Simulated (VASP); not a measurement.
# Pb (P6_3/mmc) in VASP: single point with PBEsol

Aim: the single point of Pb with PBEsol.

Everything below comes from runs of VASP 6.6.1. Logs are shortened: lines on timing, memory, paths and dates and some standing lists are left out, and cuts for length are marked.

**1. The cell of the first run**

The structure is hexagonal, space group P6_3/mmc (No. 194). Conventional cell: a = 3.452 Å, b = 3.452 Å, c = 5.791 Å, α = 90.00°, β = 90.00°, γ = 120.00°. Pb (site symmetry -6m2) has 12 Pb at 3.45 to 3.52 Å within 4.5 Å.

This isn't the form of Pb at room conditions, which is fcc.

**2. Single point, PBEsol**

INCAR

```
SYSTEM = Pb
PREC = Accurate ; ENCUT = 520
EDIFF = 1E-7 ; ISMEAR = 0
SIGMA = 0.1 ; LREAL = .False.
LASPH = .True. ; NELM = 80
ALGO = Fast ; ISIF = 2
LWAVE = .False. ; LCHARG = .False.
GGA = PS ; NBANDS = 21
```

KPOINTS

```
regular mesh
0
Gamma
  12 12 8
  0 0 0
```

POSCAR

```
Pb
1.0
    3.4518353649      0.0000000000      0.0000000000
   -1.7259176824      2.9893771157      0.0000000000
    0.0000000000      0.0000000000      5.7913953515
Pb
2
Direct
    0.3333333333      0.6666666667      0.2500000000
    0.6666666667      0.3333333333      0.7500000000
```

Potentials or basis: VASP PAW PBE potentials, release 64 (Pb_d).

On the command line:

```console
> cat potpaw_PBE.64/Pb_d/POTCAR > POTCAR
> mpirun -np 1 vasp_std > vasp.out
```

OUTCAR:

```text
SYSTEM = Pb
   PREC = Accurate
   ENCUT = 520
   EDIFF = 1E-7
   ISMEAR = 0
   LREAL = .False.
   LASPH = .True.
   NELM = 80
   ISIF = 2
   GGA = PS

 ion  position               nearest neighbor table
   1  0.333  0.667  0.250-   2 3.52   2 3.52   2 3.52   2 3.52   2 3.52   2 3.52
   2  0.667  0.333  0.750-   1 3.52   1 3.52   1 3.52   1 3.52   1 3.52   1 3.52

  LATTYP: Found a hexagonal cell.
 ALAT       =     3.4518353649
 C/A-ratio  =     1.6777727612

  Lattice vectors:

 A1 = (   3.4518353649,   0.0000000000,   0.0000000000)
 A2 = (  -1.7259176824,   2.9893771157,   0.0000000000)
 A3 = (   0.0000000000,   0.0000000000,   5.7913953515)

Analysis of symmetry for initial positions (statically):
=====================================================================
 Subroutine PRICEL returns:
 Original cell was already a primitive cell.

 Routine SETGRP: Setting up the symmetry group for a
 hexagonal supercell.

 Subroutine GETGRP returns: Found 24 space group operations
 (whereof 12 operations were pure point group operations)
 out of a pool of 24 trial point group operations.

The static configuration has the point symmetry D_3d.
 The point group associated with its full space group is D_6h.

Analysis of symmetry for dynamics (positions and initial velocities):
=====================================================================
 Subroutine PRICEL returns:
 Original cell was already a primitive cell.

 Routine SETGRP: Setting up the symmetry group for a
 hexagonal supercell.

 Subroutine GETGRP returns: Found 24 space group operations
 (whereof 12 operations were pure point group operations)
 out of a pool of 24 trial point group operations.

The dynamic configuration has the point symmetry D_3d.
 The point group associated with its full space group is D_6h.

 Subroutine INISYM returns: Found 24 space group operations
 (whereof 12 operations are pure point group operations),
 and found     1 'primitive' translations

----------------------------------------------------------------------------------------

                                     Primitive cell

  volume of cell :      59.7605

  direct lattice vectors                    reciprocal lattice vectors
     3.451835365  0.000000000  0.000000000     0.289700955  0.167258924  0.000000000
    -1.725917682  2.989377116  0.000000000     0.000000000  0.334517848  0.000000000
     0.000000000  0.000000000  5.791395352     0.000000000  0.000000000  0.172669959

  length of vectors
     3.451835365  3.451835365  5.791395352     0.334517848  0.334517848  0.172669959

  position of ions in fractional coordinates (direct lattice)
     0.333333333  0.666666667  0.250000000
     0.666666667  0.333333333  0.750000000

  ion indices of the primitive-cell ions
   primitive index   ion index
                 1           1
                 2           2

----------------------------------------------------------------------------------------

 KPOINTS: regular mesh

Automatic generation of k-mesh.
 Grid dimensions read from file:
 generate k-points for:   12   12    8

 Generating k-lattice:

  Cartesian coordinates                     Fractional coordinates (reciprocal lattice)
     0.024141746  0.013938244  0.000000000     0.083333333  0.000000000  0.000000000
     0.000000000  0.027876487  0.000000000     0.000000000  0.083333333  0.000000000
     0.000000000  0.000000000  0.021583745     0.000000000  0.000000000  0.125000000

  Length of vectors
     0.027876487  0.027876487  0.021583745

  Shift w.r.t. Gamma in fractional coordinates (k-lattice)
     0.000000000  0.000000000  0.000000000

 Subroutine IBZKPT returns following result:
 ===========================================

 Found     95 irreducible k-points:

 Following reciprocal coordinates:
            Coordinates               Weight
  0.000000  0.000000  0.000000      1.000000
  0.083333  0.000000  0.000000      6.000000
  0.166667  0.000000  0.000000      6.000000
  0.250000 -0.000000  0.000000      6.000000
  0.333333  0.000000  0.000000      6.000000
  0.416667  0.000000  0.000000      6.000000
[... 16 lines left out ...]
  0.250000 -0.000000  0.125000     12.000000
  0.333333  0.000000  0.125000     12.000000
 [... further k-points ...]
   k-points           NKPTS =     95   k-points in BZ     NKDIM =     95   number of bands    NBANDS=     21
   number of dos      NEDOS =    301   number of ions     NIONS =      2
   total plane-waves  NPLWV =  37632
   dimension x,y,z NGX =    28 NGY =   28 NGZ =   48
   dimension x,y,z NGXF=    56 NGYF=   56 NGZF=   96
   ions per type =               2
   NGX,Y,Z   is equivalent  to a cutoff of  13.49, 13.49, 13.78 a.u.
   NGXF,Y,Z  is equivalent  to a cutoff of  26.97, 26.97, 27.56 a.u.
 SYSTEM =  Pb
   PREC   = accura    normal or accurate (medium, high low for compatibility)
   ISTART =      0    job   : 0-new  1-cont  2-samecut
   ICHARG =      2    charge: 1-file 2-atom 10-const
   ISPIN  =      1    spin polarized calculation?
   LNONCOLLINEAR =      F non collinear calculations
   LSORBIT =      F    spin-orbit coupling
   LASPH  =      T    aspherical Exc in radial PAW
   ENCUT  =  520.0 eV  38.22 Ry    6.18 a.u.   6.42  6.42 10.77*2*pi/ulx,y,z
   NELM   =     80;   NELMIN=  2; NELMDL= -5     # of ELM steps
   EDIFF  = 0.1E-06   stopping-criterion for ELM
   LREAL  =      F    real-space projection
   EDIFFG = 0.1E-05   stopping-criterion for IOM
   NSW    =      0    number of steps for IOM
   IBRION =     -1    ionic relax: 0-MD 1-quasi-New 2-CG
   NFREE  =      0    steps in history (QN), initial steepest desc. (CG)
   ISIF   =      2    stress and relaxation
   ISYM   =      2    0-nonsym 1-usesym 2-fastsym
   POTIM  = 0.5000    time-step for ionic-motion
   TEBEG  =    0.0;   TEEND  =   0.0 temperature during run
   PSTRESS=    0.0 pullay stress
   NELECT =      28.0000    total number of electrons
   NUPDOWN=      -1.0000    fix difference up-down
   EMIN   =  10.00;   EMAX   =-10.00  energy-range for DOS
   EFERMI =   0.00;   METHOD = LEGACY
   ISMEAR =     0;   SIGMA  =   0.10  broadening in eV -4-tet -1-fermi 0-gaus
   EFERMI_NEDOS =   21; number of points for ismear=-14 and -15
   IALGO  =     68    algorithm
   IMIX   =      4    mixing-type and parameters
     AMIX     =   0.40;   BMIX     =  1.00
     AMIX_MAG =   1.60;   BMIX_MAG =  1.00
  volume/ion in A,a.u.               =      29.88       201.64
  Fermi-wavevector in a.u.,A,eV,Ry     =   1.271519  2.402822 21.997362  1.616760
  Thomas-Fermi vector in A             =   2.404448
   LORBIT       =      0    0 simple, 1 ext, 2 COOP (PROOUT), +10 PAW based schemes
   GGA     = PS    functional components
   LHFCALC =     F    Hartree Fock is set to
   AEXX    =    0.0000 exact exchange contribution
   IVDW    =     0    specifies the selected vdW correction
   LEPSILON=     F    determine dielectric tensor
   LRPA    =     F    only Hartree local field effects (RPA)
 non-spin polarized calculation
 RMM-DIIS sequential band-by-band and
 Gauss-broadening in eV      SIGMA  =   0.10
  energy-cutoff  :      520.00
  volume of cell :       59.76
 maximum number of plane-waves:      1635
 NGX is ok and might be reduce to    28
   NGX = 13   NGY = 13   NGZ = 21

 number of electron      28.0000006 magnetization

 Free energy of the ion-electron system (eV)
  ---------------------------------------------------
  ext. energy  EPLUGINS =         0.00000000
  ---------------------------------------------------
  free energy    TOTEN  =        -7.97298825 eV

  energy without entropy =       -7.96657293  energy(sigma->0) =       -7.96978059

 E-fermi :   7.2126     XC(G=0): -10.4131

 val. band max:        7.1737439274   @ k =   0.4167   0.1667   0.0000
 cond. band min:       7.2342134080   @ k =   0.5000  -0.0000   0.1250
 fundamental gap:      0.0604694806
 Fermi energy:         7.2126016833

 k-point     1 :       0.0000    0.0000    0.0000
  band No.  band energies     occupation
      1      -9.7777      2.00000
      2      -9.7577      2.00000
      3      -9.7217      2.00000
      4      -9.7217      2.00000
      5      -9.7016      2.00000
      6      -9.7016      2.00000
[... 13 lines left out ...]
     20      16.5502      0.00000
     21      18.8767      0.00000

 k-point     2 :       0.0833    0.0000    0.0000
  band No.  band energies     occupation
      1      -9.7728      2.00000
      2      -9.7548      2.00000
      3      -9.7147      2.00000
      4      -9.7032      2.00000
      5      -9.6988      2.00000
      6      -9.6837      2.00000
[... 13 lines left out ...]
     20      17.2354      0.00000
     21      18.1670      0.00000

 k-point     3 :       0.1667    0.0000    0.0000
  band No.  band energies     occupation
      1      -9.7943      2.00000
      2      -9.7260      2.00000
      3      -9.7144      2.00000
      4      -9.6599      2.00000
      5      -9.6598      2.00000
      6      -9.6522      2.00000
[... 13 lines left out ...]
     20      17.0241      0.00000
     21      18.0424      0.00000

 k-point     4 :       0.2500   -0.0000    0.0000
  band No.  band energies     occupation
      1      -9.8305      2.00000
      2      -9.7335      2.00000
      3      -9.7000      2.00000
      4      -9.6767      2.00000
      5      -9.6681      2.00000
      6      -9.5936      2.00000
[... 13 lines left out ...]
     20      16.4889      0.00000
     21      17.7695      0.00000

 k-point     5 :       0.3333    0.0000    0.0000
  band No.  band energies     occupation
      1      -9.8659      2.00000
      2      -9.7526      2.00000
      3      -9.7435      2.00000
      4      -9.6879      2.00000
      5      -9.6320      2.00000
      6      -9.5890      2.00000
[... 13 lines left out ...]
     20      16.0800      0.00000
     21      17.6776      0.00000
[... 382 lines left out ...]
     20      17.1661      0.00000
     21      18.3475      0.00000

 k-point    22 :       0.1667    0.0000    0.1250
  band No.  band energies     occupation
      1      -9.7923      2.00000
      2      -9.7273      2.00000
      3      -9.7224      2.00000
      4      -9.6776      2.00000
      5      -9.6665      2.00000
      6      -9.6373      2.00000
[... 13 lines left out ...]
     20      17.0327      0.00000
     21      17.3138      0.00000

 k-point    23 :       0.2500   -0.0000    0.1250
  band No.  band energies     occupation
      1      -9.8275      2.00000
      2      -9.7379      2.00000
      3      -9.7203      2.00000
      4      -9.6638      2.00000
      5      -9.6561      2.00000
      6      -9.6034      2.00000
[... 13 lines left out ...]
     20      15.9854      0.00000
     21      16.9738      0.00000

 k-point    24 :       0.3333    0.0000    0.1250
  band No.  band energies     occupation
      1      -9.8620      2.00000
      2      -9.7564      2.00000
      3      -9.7540      2.00000
      4      -9.6804      2.00000
      5      -9.6239      2.00000
      6      -9.6032      2.00000
[... 13 lines left out ...]
     20      15.5715      0.00000
     21      17.1850      0.00000

 [... further k-points ...]

------------------------ aborting loop because EDIFF is reached ----------------------------------------

  FORCE on cell =-STRESS in cart. coord.  units (eV):
  Direction    XX          YY          ZZ          XY          YZ          ZX
  --------------------------------------------------------------------------------------
  -------------------------------------------------------------------------------------
  Total       -0.0026499     -0.0026499     -0.0698173     -0.0000000      0.0000000      0.0000000
  in kB       -0.0710438     -0.0710438     -1.8717996     -0.0000000      0.0000000      0.0000000
  external PRESSURE =      -0.6712957 kB  Pullay stress =       0.0000000 kB

 VOLUME and BASIS-vectors are now :
 -----------------------------------------------------------------------------
  energy-cutoff  :      520.00
  volume of cell :       59.76
      direct lattice vectors                 reciprocal lattice vectors
     3.451835365  0.000000000  0.000000000     0.289700955  0.167258924  0.000000000
    -1.725917682  2.989377116  0.000000000     0.000000000  0.334517848  0.000000000
     0.000000000  0.000000000  5.791395352     0.000000000  0.000000000  0.172669959

 POSITION                                       TOTAL-FORCE (eV/Angst)
 -----------------------------------------------------------------------------------
     -0.00000      1.99292      1.44785         0.000000      0.000000      0.000000
      1.72592      0.99646      4.34355        -0.000000      0.000000      0.000000
 -----------------------------------------------------------------------------------
    total drift:                                0.000000     -0.000000      0.000000

  FREE ENERGIE OF THE ION-ELECTRON SYSTEM (eV)
  ---------------------------------------------------
  free  energy   TOTEN  =        -7.9729882518 eV

  energy  without entropy=       -7.9665729332  energy(sigma->0) =       -7.96978059
```

Run time: 2.5 min. Hardware: 1 thread of Intel Xeon 8259CL, shared host; peak memory 0.25 GiB.

What came out:

```yaml
Free_energy: -7.9730 eV
Pressure: -0.1 GPa
Band_gap_on_the_k_mesh: zero (bands 14 and 15 overlap by 8.08 eV)
```

Stress tensor (GPa, compression positive):
```
-0.01  0.00  0.00
 0.00 -0.01  0.00
 0.00  0.00 -0.19
```

Caveat: the PAW data sets were made with another functional, which shifts forces and pressure a little; spin-orbit coupling is left out, which moves the levels of the heavy elements.

The gap in the log of VASP goes by the Fermi energy; the results here count the filled bands.